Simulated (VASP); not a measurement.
# TePtS in VASP: settings compared

The runs below take TePtS through single point, with r2SCAN, PBE.

Program: VASP 6.6.1. These are calculated values, not measurements. Logs are shortened: lines on timing, memory, paths and dates and some standing lists are left out, and cuts for length are marked.

### Step 1. The cell of the first run

The cell holds a slab with vacuum, 3 atoms: a = 3.862 Å, b = 3.862 Å, c = 30.576 Å, α = 90.00°, β = 90.00°, γ = 120.00°.

### Step 2. Single point, r2SCAN

POSCAR

```
TePtS
1.0
    3.8619408719      0.0000000000      0.0000000000
   -1.9309704359      3.3445389030      0.0000000000
    0.0000000000      0.0000000000     30.5757022432
Pt S Te
1 1 1
Direct
    0.3333333333      0.6666666667      0.2940919642
    0.6666666667      0.3333333333      0.3376786564
    0.6666666667      0.3333333333      0.2512835047
```

INCAR.step1

```
  PREC = Accurate
  ENCUT = 520
  ISMEAR = 0
  SIGMA = 0.01
  LREAL = False
  LASPH = True
  NELM = 80
  LDIPOL = True
  IDIPOL = 3
  DIPOL = 0.5 0.5 0.294
  NBANDS = 18
  GGA = PE
  ALGO = Normal
  EDIFF = 1E-4
  LWAVE = True
  LCHARG = False
```

INCAR.step2

```
  PREC = Accurate
  ENCUT = 520
  EDIFF = 1E-6
  ISMEAR = 0
  SIGMA = 0.01
  LREAL = False
  LASPH = True
  NELM = 80
  ALGO = Normal
  ISIF = 2
  LWAVE = False
  LCHARG = False
  LDIPOL = True
  IDIPOL = 3
  DIPOL = 0.5 0.5 0.294
  METAGGA = R2SCAN
  LMIXTAU = True
  NBANDS = 18
  ISTART = 1
```

KPOINTS

```
regular mesh
0
Gamma
  6 6 1
```

Potentials or basis: VASP PAW PBE potentials, release 64 (Pt, S, Te).

Command:

```sh
cat potpaw_PBE.64/Pt/POTCAR potpaw_PBE.64/S/POTCAR potpaw_PBE.64/Te/POTCAR > POTCAR
cp INCAR.step1 INCAR
mpirun -np 1 vasp_std > vasp.out
cp INCAR.step2 INCAR
mpirun -np 1 vasp_std > vasp.out
```

OUTCAR:

```text
PREC = Accurate
   ENCUT = 520
   EDIFF = 1E-6
   ISMEAR = 0
   LREAL = False
   LASPH = True
   NELM = 80
   ISIF = 2
   METAGGA = R2SCAN
   ISTART = 1

 ion  position               nearest neighbor table
   1  0.333  0.667  0.294-   3 2.59   3 2.59   3 2.59   2 2.60   2 2.60   2 2.60
   2  0.667  0.333  0.338-   1 2.60   1 2.60   1 2.60   3 2.64
   3  0.667  0.333  0.251-   1 2.59   1 2.59   1 2.59   2 2.64

  LATTYP: Found a hexagonal cell.
 ALAT       =     3.8619408719
 C/A-ratio  =     7.9171854923

  Lattice vectors:

 A1 = (   3.8619408719,   0.0000000000,   0.0000000000)
 A2 = (  -1.9309704359,   3.3445389030,   0.0000000000)
 A3 = (   0.0000000000,   0.0000000000,  30.5757022432)

Analysis of symmetry for initial positions (statically):
=====================================================================
 Subroutine PRICEL returns:
 Original cell was already a primitive cell.

 Routine SETGRP: Setting up the symmetry group for a
 hexagonal supercell.

 Subroutine GETGRP returns: Found  6 space group operations
 (whereof  6 operations were pure point group operations)
 out of a pool of 24 trial point group operations.

The static configuration has the point symmetry C_3v.

Analysis of symmetry for dynamics (positions and initial velocities):
=====================================================================
 Subroutine PRICEL returns:
 Original cell was already a primitive cell.

 Routine SETGRP: Setting up the symmetry group for a
 hexagonal supercell.

 Subroutine GETGRP returns: Found  6 space group operations
 (whereof  6 operations were pure point group operations)
 out of a pool of 24 trial point group operations.

The dynamic configuration has the point symmetry C_3v.

 Subroutine INISYM returns: Found  6 space group operations
 (whereof  6 operations are pure point group operations),
 and found     1 'primitive' translations

----------------------------------------------------------------------------------------

                                     Primitive cell

  volume of cell :     394.9284

  direct lattice vectors                    reciprocal lattice vectors
     3.861940872  0.000000000  0.000000000     0.258937160  0.149497439  0.000000000
    -1.930970436  3.344538903  0.000000000     0.000000000  0.298994878  0.000000000
     0.000000000  0.000000000 30.575702243     0.000000000  0.000000000  0.032705708

[... 70 lines left out ...]
   NSW    =      0    number of steps for IOM
   IBRION =     -1    ionic relax: 0-MD 1-quasi-New 2-CG
   NFREE  =      0    steps in history (QN), initial steepest desc. (CG)
   ISIF   =      2    stress and relaxation
   ISYM   =      2    0-nonsym 1-usesym 2-fastsym
   POTIM  = 0.5000    time-step for ionic-motion
   TEBEG  =    0.0;   TEEND  =   0.0 temperature during run
   PSTRESS=    0.0 pullay stress
   NELECT =      22.0000    total number of electrons
   NUPDOWN=      -1.0000    fix difference up-down
   EMIN   =  10.00;   EMAX   =-10.00  energy-range for DOS
   EFERMI =   0.00;   METHOD = LEGACY
   ISMEAR =     0;   SIGMA  =   0.01  broadening in eV -4-tet -1-fermi 0-gaus
   EFERMI_NEDOS =   21; number of points for ismear=-14 and -15
   IALGO  =     38    algorithm
   IMIX   =      4    mixing-type and parameters
     AMIX     =   0.40;   BMIX     =  1.00
     AMIX_MAG =   1.60;   BMIX_MAG =  1.00
  volume/ion in A,a.u.               =     131.64       888.37
  Fermi-wavevector in a.u.,A,eV,Ry     =   0.625235  1.181522  5.318765  0.390918
  Thomas-Fermi vector in A             =   1.686069
   LORBIT       =      0    0 simple, 1 ext, 2 COOP (PROOUT), +10 PAW based schemes
   METAGGA = R2SCAN    functional components
   LHFCALC =     F    Hartree Fock is set to
   AEXX    =    0.0000 exact exchange contribution
   IVDW    =     0    specifies the selected vdW correction
   LEPSILON=     F    determine dielectric tensor
   LRPA    =     F    only Hartree local field effects (RPA)
 non-spin polarized calculation
 Gauss-broadening in eV      SIGMA  =   0.01
  energy-cutoff  :      520.00
  volume of cell :      394.93
 maximum number of plane-waves:     10707
 NGX is ok and might be reduce to    30
   NGX = 15   NGY = 15   NGZ =113

 number of electron      21.9999996 magnetization

 dipolmoment           0.000000      0.000000      0.131513 electrons x Angstroem

 Free energy of the ion-electron system (eV)
  ---------------------------------------------------
  ext. energy  EPLUGINS =         0.00000000
  ---------------------------------------------------
  free energy    TOTEN  =       -84.63641837 eV

  energy without entropy =      -84.63641837  energy(sigma->0) =      -84.63641837

 E-fermi :  -2.4385     XC(G=0):  -2.1796

 val. band max:       -2.4826717896   @ k =   0.0000   0.0000   0.0000
 cond. band min:      -2.0485456360   @ k =   0.1667   0.0000   0.0000
 fundamental gap:      0.4341261536
 Fermi energy:        -2.4384689762

 k-point     1 :       0.0000    0.0000    0.0000
  band No.  band energies     occupation
      1     -17.7595      2.00000
      2     -14.9370      2.00000
      3      -8.8525      2.00000
      4      -8.1221      2.00000
      5      -8.1221      2.00000
      6      -6.9516      2.00000
[... 124 lines left out ...]
      5      -7.5489      2.00000
      6      -7.2390      2.00000
[... 10 lines left out ...]
     17       5.3126      0.00000
     18       5.3753      0.00000

------------------------ aborting loop because EDIFF is reached ----------------------------------------

 vacuum level on the upper side and lower side of the slab       (xc-potential included)         0.897        -0.916

  FORCE on cell =-STRESS in cart. coord.  units (eV):
  Direction    XX          YY          ZZ          XY          YZ          ZX
  --------------------------------------------------------------------------------------
  -------------------------------------------------------------------------------------
  Total       -0.0257393     -0.0257393     -0.0716823     -0.0000000      0.0000000      0.0000000
  in kB       -0.1044213     -0.1044213     -0.2908064     -0.0000000      0.0000000      0.0000000
  external PRESSURE =      -0.1665497 kB  Pullay stress =       0.0000000 kB

 VOLUME and BASIS-vectors are now :
 -----------------------------------------------------------------------------
  energy-cutoff  :      520.00
  volume of cell :      394.93
      direct lattice vectors                 reciprocal lattice vectors
     3.861940872  0.000000000  0.000000000     0.258937160  0.149497439  0.000000000
    -1.930970436  3.344538903  0.000000000     0.000000000  0.298994878  0.000000000
     0.000000000  0.000000000 30.575702243     0.000000000  0.000000000  0.032705708

 POSITION                                       TOTAL-FORCE (eV/Angst)
 -----------------------------------------------------------------------------------
     -0.00000      2.22969      8.99207        -0.000000     -0.000000     -0.009810
      1.93097      1.11485     10.32476         0.000000      0.000000     -0.016691
      1.93097      1.11485      7.68317        -0.000000      0.000000      0.026501
 -----------------------------------------------------------------------------------
    total drift:                               -0.000001      0.000001     -0.000230

  FREE ENERGIE OF THE ION-ELECTRON SYSTEM (eV)
  ---------------------------------------------------
  free  energy   TOTEN  =       -84.6364183661 eV

  energy  without entropy=      -84.6364183661  energy(sigma->0) =      -84.63641837

 vacuum level on the upper side and lower side of the slab         2.904         1.060
```

OUTCAR.step1:

```text
PREC = Accurate
   ENCUT = 520
   ISMEAR = 0
   LREAL = False
   LASPH = True
   NELM = 80
   GGA = PE
   EDIFF = 1E-4

 ion  position               nearest neighbor table
[... 354 lines left out ...]
      1.93097      1.11485      7.68317        -0.000000      0.000000     -0.319296
 -----------------------------------------------------------------------------------
    total drift:                                0.000000     -0.000000      0.007687

  FREE ENERGIE OF THE ION-ELECTRON SYSTEM (eV)
  ---------------------------------------------------
  free  energy   TOTEN  =       -13.0388640620 eV

  energy  without entropy=      -13.0388640620  energy(sigma->0) =      -13.03886406

 vacuum level on the upper side and lower side of the slab         2.455         0.715
```

It took 15 min on 1 thread of Intel Xeon Platinum 8259CL at 2.50GHz (Skylake/Cascade Lake), shared host; peak memory 0.56 GiB.

Results:

| Quantity | Value |
| --- | --- |
| Free energy | -84.6364 eV |
| Largest force | 0.027 eV/Å |
| Band gap on the k mesh | 0.43 eV (least direct gap 0.71 eV) |

Forces in eV/Å, atoms in the order of the input:
```
Pt   0.000  0.000 -0.010
S    0.000  0.000 -0.017
Te   0.000  0.000  0.027
```

Levels at points of the mesh, in eV from the valence-band top:
| k point | band 8 | band 9 | band 10 | band 11 | band 12 | band 13 | band 14 | band 15 |
| --- | --- | --- | --- | --- | --- | --- | --- | --- |
| (0.00, 0.00, 0.00) | -2.39 | -0.60 | 0.00 | 0.00 | 1.33 | 1.33 | 2.36 | 3.55 |
| (0.50, 0.00, 0.00) | -3.32 | -2.67 | -2.15 | -1.97 | 1.48 | 1.56 | 3.18 | 5.25 |

Caveat: the PAW data sets were made with another functional, which shifts forces and pressure a little; spin-orbit coupling is left out, which moves the levels of the heavy elements.

### Step 3. Single point, PBE, non-collinear spin, zero start, spin-orbit coupling

INCAR

```
SYSTEM = TePtS
PREC = Accurate
ENCUT = 520
EDIFF = 1E-7
ISMEAR = 0
SIGMA = 0.01
LREAL = .False.
LASPH = .True.
NELM = 150
ALGO = Normal
ISIF = 2
LWAVE = .False.
LCHARG = .False.
LNONCOLLINEAR = .True.
MAGMOM = 0 0 0 0 0 0 0 0 0
LORBIT = 11
LSORBIT = .True.
GGA_COMPAT = .False.
LORBMOM = .True.
LMAXMIX = 4
LDIPOL = .True.
IDIPOL = 3
DIPOL = 0.5 0.5 0.294
GGA = PE
NBANDS = 35
```

KPOINTS

```
Automatic mesh
0
Gamma
  6 6 1
  0 0 0
```

POSCAR is that of step 2.

Potentials or basis: VASP PAW PBE potentials, release 64 (Pt, S, Te).

Command:

```sh
cat potpaw_PBE.64/Pt/POTCAR potpaw_PBE.64/S/POTCAR potpaw_PBE.64/Te/POTCAR > POTCAR
mpirun -np 1 vasp_ncl > vasp.out
```

OUTCAR:

```text
SYSTEM = TePtS
   PREC = Accurate
   ENCUT = 520
   EDIFF = 1E-7
   ISMEAR = 0
   LREAL = .False.
   LASPH = .True.
   NELM = 150
   ISIF = 2
   LNONCOLLINEAR = .True.
   LORBIT = 11
   LSORBIT = .True.
   GGA = PE

 ion  position               nearest neighbor table
   1  0.333  0.667  0.294-   3 2.59   3 2.59   3 2.59   2 2.60   2 2.60   2 2.60
   2  0.667  0.333  0.338-   1 2.60   1 2.60   1 2.60   3 2.64
   3  0.667  0.333  0.251-   1 2.59   1 2.59   1 2.59   2 2.64

  LATTYP: Found a hexagonal cell.
 ALAT       =     3.8619408719
 C/A-ratio  =     7.9171854923

  Lattice vectors:
[... 684 lines left out ...]
 l=   3
     0.0000000     0.0000000     0.0000000     0.0000000     0.0000000     0.0000000     0.0000000
     0.0000000     0.0000000     0.0000000     0.0000000     0.0000000     0.0000000     0.0000000
     0.0000000     0.0000000     0.0000000     0.0000000     0.0000000     0.0000000     0.0000000
     0.0000000     0.0000000     0.0000000     0.0000000     0.0000000     0.0000000     0.0000000
     0.0000000     0.0000000     0.0000000     0.0000000     0.0000000     0.0000000     0.0000000
     0.0000000     0.0000000     0.0000000     0.0000000     0.0000000     0.0000000     0.0000000
     0.0000000     0.0000000     0.0000000     0.0000000     0.0000000     0.0000000     0.0000000

 total charge

# of ion       s       p       d       tot
------------------------------------------
    1        0.632   0.612   8.121   9.366
    2        1.376   2.209   0.000   3.585
    3        1.381   1.848   0.106   3.335
--------------------------------------------------
tot          3.389   4.670   8.227  16.286

 magnetization (x)

# of ion       s       p       d       tot
------------------------------------------
    1        0.000   0.000   0.000   0.000
    2        0.000   0.000   0.000   0.000
    3        0.000   0.000  -0.000   0.000
--------------------------------------------------
tot          0.000   0.000  -0.000   0.000

 magnetization (y)

# of ion       s       p       d       tot
------------------------------------------
    1        0.000   0.000   0.000   0.000
    2        0.000   0.000   0.000   0.000
    3        0.000   0.000   0.000   0.000
--------------------------------------------------
tot          0.000   0.000   0.000   0.000

 magnetization (z)

# of ion       s       p       d       tot
------------------------------------------
    1        0.000   0.000   0.000   0.000
    2        0.000   0.000   0.000   0.000
    3       -0.000  -0.000   0.000  -0.000
--------------------------------------------------
tot         -0.000  -0.000   0.000  -0.000
```

stdout:

```text
POSCAR found type information on POSCAR PtS Te
 POSCAR found :  3 types and       3 ions
 scaLAPACK will be used
 LDA part: xc-table for (Slater+PW92), standard interpolation
 POSCAR, INCAR and KPOINTS ok, starting setup
 FFT: planning ... GRIDC
 FFT: planning ... GRID_SOFT
 FFT: planning ... GRID
 WAVECAR not read
 entering main loop
```

Run time: 19 min. Hardware: 1 thread of Intel Xeon Platinum 8259CL at 2.50GHz (Skylake/Cascade Lake), shared host; peak memory 1.4 GiB.

Results:

```yaml
Free_energy: -13.4864 eV
Largest_force: 0.494 eV/Å
Net_moment: 0.00 μB per cell
Valence_electrons_inside_the_program's_atomic_spheres: Pt 9.37; S 3.58; Te 3.33
```

Forces on the atoms (eV/Å):
```
Pt   0.000  0.000  0.358
S    0.000  0.000  0.136
Te   0.000  0.000 -0.494
```

Moments on the atoms (μB; x, y, z):
```
Pt  0.00 0.00 0.00
S   0.00 0.00 0.00
Te  0.00 0.00 0.00
```
